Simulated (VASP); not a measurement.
# LiF (I4/mmm) in VASP: single point with r2SCAN

Aim: the single point of LiF with r2SCAN.

Everything below comes from runs of VASP 6.6.1. Logs are shortened: lines on timing, memory, paths and dates and some standing lists are left out, and cuts for length are marked.

## Step 1: The cell of the first run

The structure is tetragonal, space group I4/mmm (No. 139). Conventional cell: a = 2.848 Å, b = 2.848 Å, c = 4.330 Å, α = 90.00°, β = 90.00°, γ = 90.00°. Li (site symmetry 4/mmm) has 6 F at 2.01 to 2.17 Å within 2.7 Å. Within 2.7 Å of F (site symmetry 4/mmm) lie 6 Li at 2.01 to 2.17 Å.

## Step 2: Single point, r2SCAN (strain +0.0750 x Voigt [1, 0, 0, 0, 0, 0])

POSCAR

```
LiF
1.0
    0.0000000000      2.0140000000      2.0140000000
    2.1650500000      0.0000000000      2.0140000000
    2.1650500000      2.0140000000      0.0000000000
Li F
1 1
Direct
    0.0000000000      0.0000000000      0.0000000000
    0.5000000000      0.5000000000      0.5000000000
```

INCAR.step1

```
PREC     = Accurate       # precision mode
ENCUT    = 1490           # plane-wave cutoff, eV
ISMEAR   = 0              # smearing method
SIGMA    = 0.05           # smearing width, eV
LREAL    = F              # projectors in reciprocal space
LASPH    = T              # aspherical terms in the spheres
NELM     = 120            # most SCF steps
NBANDS   = 12             # bands
GGA      = PE             # functional
ALGO     = Normal         # electronic algorithm
EDIFF    = 1E-5           # SCF threshold, eV
LWAVE    = T              # write WAVECAR
LCHARG   = F              # write CHGCAR
GGA_COMPAT= F
```

INCAR.step2

```
PREC     = Accurate       # precision mode
ENCUT    = 1490           # plane-wave cutoff, eV
EDIFF    = 1E-6           # SCF threshold, eV
ISMEAR   = 0              # smearing method
SIGMA    = 0.05           # smearing width, eV
LREAL    = F              # projectors in reciprocal space
LASPH    = T              # aspherical terms in the spheres
NELM     = 120            # most SCF steps
ALGO     = Normal         # electronic algorithm
ISIF     = 2              # what is computed and relaxed
LWAVE    = F              # write WAVECAR
LCHARG   = T              # write CHGCAR
METAGGA  = R2SCAN         # meta-GGA
LMIXTAU  = T            
LELF     = T              # ELF
LVHAR    = T            
NBANDS   = 12             # bands
ISTART   = 1            
GGA_COMPAT= F
```

KPOINTS

```
regular mesh
0
Gamma
  10 10 10
```

Potentials or basis: VASP PAW PBE potentials, release 64 (Li_sv, F_h).

Launch:

```bash
cat potpaw_PBE.64/Li_sv/POTCAR potpaw_PBE.64/F_h/POTCAR > POTCAR
cp INCAR.step1 INCAR
mpirun -np 1 vasp_std > vasp.out
cp INCAR.step2 INCAR
mpirun -np 1 vasp_std > vasp.out
```

OUTCAR:

```text
PREC = Accurate
   ENCUT = 1490
   EDIFF = 1E-6
   ISMEAR = 0
   LREAL = F
   LASPH = T
   NELM = 120
   ISIF = 2
   METAGGA = R2SCAN
   ISTART = 1

 ion  position               nearest neighbor table
   1  0.000  0.000  0.000-   2 2.01   2 2.01   2 2.01   2 2.01
   2  0.500  0.500  0.500-   1 2.01   1 2.01   1 2.01   1 2.01

  LATTYP: Found a body centered tetragonal cell.
 ALAT       =     2.8482261146
 C/A-ratio  =     1.5202795796

  Lattice vectors:

 A1 = (   2.1650500000,   0.0000000000,   2.0140000000)
 A2 = (   2.1650500000,   0.0000000000,  -2.0140000000)
 A3 = (  -2.1650500000,   2.0140000000,   0.0000000000)

Analysis of symmetry for initial positions (statically):
=====================================================================
 Subroutine PRICEL returns:
 Original cell was already a primitive cell.

 Routine SETGRP: Setting up the symmetry group for a
 body centered tetragonal supercell.

 Subroutine GETGRP returns: Found 16 space group operations
 (whereof 16 operations were pure point group operations)
 out of a pool of 16 trial point group operations.

The static configuration has the point symmetry D_4h.

Analysis of symmetry for dynamics (positions and initial velocities):
=====================================================================
 Subroutine PRICEL returns:
 Original cell was already a primitive cell.

 Routine SETGRP: Setting up the symmetry group for a
 body centered tetragonal supercell.

 Subroutine GETGRP returns: Found 16 space group operations
 (whereof 16 operations were pure point group operations)
 out of a pool of 16 trial point group operations.

The dynamic configuration has the point symmetry D_4h.

 Subroutine INISYM returns: Found 16 space group operations
 (whereof 16 operations are pure point group operations),
 and found     1 'primitive' translations

----------------------------------------------------------------------------------------

                                     Primitive cell

  volume of cell :      17.5637

  direct lattice vectors                    reciprocal lattice vectors
     0.000000000  2.014000000  2.014000000    -0.230941549  0.248262165  0.248262165
     2.165050000  0.000000000  2.014000000     0.230941549 -0.248262165  0.248262165
     2.165050000  2.014000000  0.000000000     0.230941549  0.248262165 -0.248262165

  length of vectors
     2.848226115  2.956964238  2.956964238     0.420240650  0.420240650  0.420240650

  position of ions in fractional coordinates (direct lattice)
     0.000000000  0.000000000  0.000000000
     0.500000000  0.500000000  0.500000000

  ion indices of the primitive-cell ions
   primitive index   ion index
                 1           1
                 2           2

----------------------------------------------------------------------------------------

 KPOINTS: regular mesh

Automatic generation of k-mesh.
 Grid dimensions read from file:
 generate k-points for:   10   10   10

 Generating k-lattice:

  Cartesian coordinates                     Fractional coordinates (reciprocal lattice)
    -0.023094155  0.024826216  0.024826216     0.100000000 -0.000000000 -0.000000000
     0.023094155 -0.024826216  0.024826216     0.000000000  0.100000000  0.000000000
     0.023094155  0.024826216 -0.024826216     0.000000000  0.000000000  0.100000000

  Length of vectors
     0.042024065  0.042024065  0.042024065

  Shift w.r.t. Gamma in fractional coordinates (k-lattice)
     0.000000000  0.000000000  0.000000000

 Subroutine IBZKPT returns following result:
 ===========================================

 Found    102 irreducible k-points:

 Following reciprocal coordinates:
            Coordinates               Weight
  0.000000  0.000000  0.000000      1.000000
  0.100000  0.000000  0.000000      8.000000
  0.200000  0.000000  0.000000      8.000000
  0.300000  0.000000  0.000000      8.000000
  0.400000  0.000000  0.000000      8.000000
  0.500000  0.000000  0.000000      4.000000
[... 16 lines left out ...]
  0.300000  0.300000  0.000000      4.000000
  0.400000  0.300000  0.000000     16.000000
 [... further k-points ...]
   k-points           NKPTS =    102   k-points in BZ     NKDIM =    102   number of bands    NBANDS=     12
   number of dos      NEDOS =    301   number of ions     NIONS =      2
   total plane-waves  NPLWV =  57600
   dimension x,y,z NGX =    36 NGY =   40 NGZ =   40
   dimension x,y,z NGXF=    72 NGYF=   80 NGZF=   80
   ions per type =               1   1
   NGX,Y,Z   is equivalent  to a cutoff of  21.01, 22.49, 22.49 a.u.
   NGXF,Y,Z  is equivalent  to a cutoff of  42.03, 44.98, 44.98 a.u.
 SYSTEM =  unknown system
   PREC   = accura    normal or accurate (medium, high low for compatibility)
   ISTART =      1    job   : 0-new  1-cont  2-samecut
   ICHARG =      0    charge: 1-file 2-atom 10-const
   ISPIN  =      1    spin polarized calculation?
   LNONCOLLINEAR =      F non collinear calculations
   LSORBIT =      F    spin-orbit coupling
   LASPH  =      T    aspherical Exc in radial PAW
   ENCUT  = 1490.0 eV 109.51 Ry   10.46 a.u.   8.96  9.31  9.31*2*pi/ulx,y,z
   NELM   =    120;   NELMIN=  2; NELMDL=  0     # of ELM steps
   EDIFF  = 0.1E-05   stopping-criterion for ELM
   LREAL  =      F    real-space projection
[... 7 lines left out ...]
   TEBEG  =    0.0;   TEEND  =   0.0 temperature during run
   PSTRESS=    0.0 pullay stress
   NELECT =      10.0000    total number of electrons
   NUPDOWN=      -1.0000    fix difference up-down
   EMIN   =  10.00;   EMAX   =-10.00  energy-range for DOS
   EFERMI =   0.00;   METHOD = LEGACY
   ISMEAR =     0;   SIGMA  =   0.05  broadening in eV -4-tet -1-fermi 0-gaus
   EFERMI_NEDOS =   21; number of points for ismear=-14 and -15
   IALGO  =     38    algorithm
   IMIX   =      4    mixing-type and parameters
     AMIX     =   0.40;   BMIX     =  1.00
     AMIX_MAG =   1.60;   BMIX_MAG =  1.00
  volume/ion in A,a.u.               =       8.78        59.26
  Fermi-wavevector in a.u.,A,eV,Ry     =   1.356863  2.564099 25.049362  1.841076
  Thomas-Fermi vector in A             =   2.483830
   LORBIT       =      0    0 simple, 1 ext, 2 COOP (PROOUT), +10 PAW based schemes
   METAGGA = R2SCAN    functional components
   LHFCALC =     F    Hartree Fock is set to
   AEXX    =    0.0000 exact exchange contribution
   IVDW    =     0    specifies the selected vdW correction
   LEPSILON=     F    determine dielectric tensor
   LRPA    =     F    only Hartree local field effects (RPA)
 non-spin polarized calculation
 Gauss-broadening in eV      SIGMA  =   0.05
  energy-cutoff  :     1490.00
  volume of cell :       17.56
 maximum number of plane-waves:      2320
   NGX = 17   NGY = 19   NGZ = 19

 number of electron       9.9999999 magnetization

 Free energy of the ion-electron system (eV)
  ---------------------------------------------------
  ext. energy  EPLUGINS =         0.00000000
  ---------------------------------------------------
  free energy    TOTEN  =       -11.86967732 eV

  energy without entropy =      -11.86967732  energy(sigma->0) =      -11.86967732

 E-fermi :  -1.1303     XC(G=0): -10.1566

 val. band max:       -1.5040519292   @ k =   0.0000   0.0000   0.0000
 cond. band min:       7.9962304482   @ k =   0.0000   0.0000   0.0000
 fundamental gap:      9.5002823774
 Fermi energy:        -1.1303085830

 k-point     1 :       0.0000    0.0000    0.0000
  band No.  band energies     occupation
      1     -43.7625      2.00000
      2     -22.4857      2.00000
      3      -1.6275      2.00000
      4      -1.6275      2.00000
      5      -1.5041      2.00000
      6       7.9962      0.00000
      7      22.3581      0.00000
      8      22.9306      0.00000
      9      23.4883      0.00000
     10      23.4886      0.00000
     11      24.0697      0.00000
     12      24.0704      0.00000

 k-point     2 :       0.1000    0.0000    0.0000
  band No.  band energies     occupation
      1     -43.7585      2.00000
      2     -22.4532      2.00000
      3      -1.8557      2.00000
      4      -1.6376      2.00000
      5      -1.5645      2.00000
      6       8.2830      0.00000
      7      20.3157      0.00000
      8      21.5292      0.00000
      9      22.5992      0.00000
     10      24.1096      0.00000
     11      24.7146      0.00000
     12      24.9154      0.00000

 k-point     3 :       0.2000    0.0000    0.0000
  band No.  band energies     occupation
      1     -43.7480      2.00000
      2     -22.3664      2.00000
      3      -2.4662      2.00000
      4      -1.6635      2.00000
      5      -1.6552      2.00000
      6       8.9440      0.00000
      7      17.8705      0.00000
      8      20.0054      0.00000
      9      21.2406      0.00000
     10      25.1928      0.00000
     11      25.8593      0.00000
     12      25.9716      0.00000
[... 286 lines left out ...]
 k-point    23 :       0.3000    0.3000    0.0000
  band No.  band energies     occupation
      1     -43.7243      2.00000
      2     -22.1274      2.00000
      3      -3.2662      2.00000
      4      -2.3800      2.00000
      5      -2.0503      2.00000
      6      11.3041      0.00000
      7      16.7683      0.00000
      8      18.6084      0.00000
      9      18.7893      0.00000
     10      19.8240      0.00000
     11      32.4121      0.00000
     12      33.6375      0.00000

 k-point    24 :       0.4000    0.3000    0.0000
  band No.  band energies     occupation
      1     -43.7163      2.00000
      2     -22.0336      2.00000
      3      -3.6504      2.00000
      4      -2.5258      2.00000
      5      -2.1891      2.00000
      6      12.2064      0.00000
      7      15.6109      0.00000
      8      18.0180      0.00000
      9      19.0044      0.00000
     10      20.2022      0.00000
     11      32.4271      0.00000
     12      33.1557      0.00000

 [... further k-points ...]
[... 5 lines left out ...]
  --------------------------------------------------------------------------------------
  -------------------------------------------------------------------------------------
  Total       -0.9453641     -0.6305795     -0.6305795      0.0000000      0.0000000      0.0000000
  in kB      -86.2368415    -57.5219433    -57.5219433      0.0000000      0.0000000      0.0000000
  external PRESSURE =     -67.0935760 kB  Pullay stress =       0.0000000 kB

 VOLUME and BASIS-vectors are now :
 -----------------------------------------------------------------------------
  energy-cutoff  :     1490.00
  volume of cell :       17.56
      direct lattice vectors                 reciprocal lattice vectors
     0.000000000  2.014000000  2.014000000    -0.230941549  0.248262165  0.248262165
     2.165050000  0.000000000  2.014000000     0.230941549 -0.248262165  0.248262165
     2.165050000  2.014000000  0.000000000     0.230941549  0.248262165 -0.248262165

 POSITION                                       TOTAL-FORCE (eV/Angst)
 -----------------------------------------------------------------------------------
      0.00000      0.00000      0.00000         0.000000      0.000000      0.000000
      2.16505      2.01400      2.01400        -0.000000     -0.000000     -0.000000
 -----------------------------------------------------------------------------------
    total drift:                                0.000000      0.000000      0.000000

  FREE ENERGIE OF THE ION-ELECTRON SYSTEM (eV)
  ---------------------------------------------------
  free  energy   TOTEN  =       -11.8696773200 eV

  energy  without entropy=      -11.8696773200  energy(sigma->0) =      -11.86967732
```

It took 4.6 min on 1 thread of Intel Xeon Platinum 8488C (Sapphire Rapids), shared host; peak memory 0.29 GiB.

Results:

* Free energy: -11.8697 eV
* Pressure: -6.7 GPa
* Band gap on the k mesh: 9.50 eV

Stress tensor (GPa, compression positive):
```
-8.62  0.00  0.00
 0.00 -5.75  0.00
 0.00  0.00 -5.75
```

Levels at points of the mesh, in eV from the valence-band top:
| k point | band 1 | band 2 | band 3 | band 4 | band 5 | band 6 | band 7 | band 8 | band 9 | band 10 |
| --- | --- | --- | --- | --- | --- | --- | --- | --- | --- | --- |
| (0.00, 0.00, 0.00) | -42.26 | -20.98 | -0.12 | -0.12 | 0.00 | 9.50 | 23.86 | 24.43 | 24.99 | 24.99 |
| (0.50, 0.00, 0.00) | -42.22 | -20.62 | -2.35 | -0.36 | -0.22 | 11.38 | 17.14 | 19.19 | 20.46 | 30.17 |
| (0.50, 0.50, 0.00) | -42.20 | -20.38 | -2.76 | -1.25 | -0.83 | 15.74 | 16.78 | 18.17 | 20.11 | 21.20 |
| (0.00, 0.50, 0.50) | -42.21 | -20.46 | -2.79 | -0.85 | -0.85 | 14.44 | 17.72 | 18.09 | 21.68 | 21.68 |

Caveat: the cell differs from its parent crystal (strain +0.0750 x Voigt [1, 0, 0, 0, 0, 0]); the cell stands under tension; the PAW data sets were made with another functional, which shifts forces and pressure a little. A k mesh can miss the band edges.
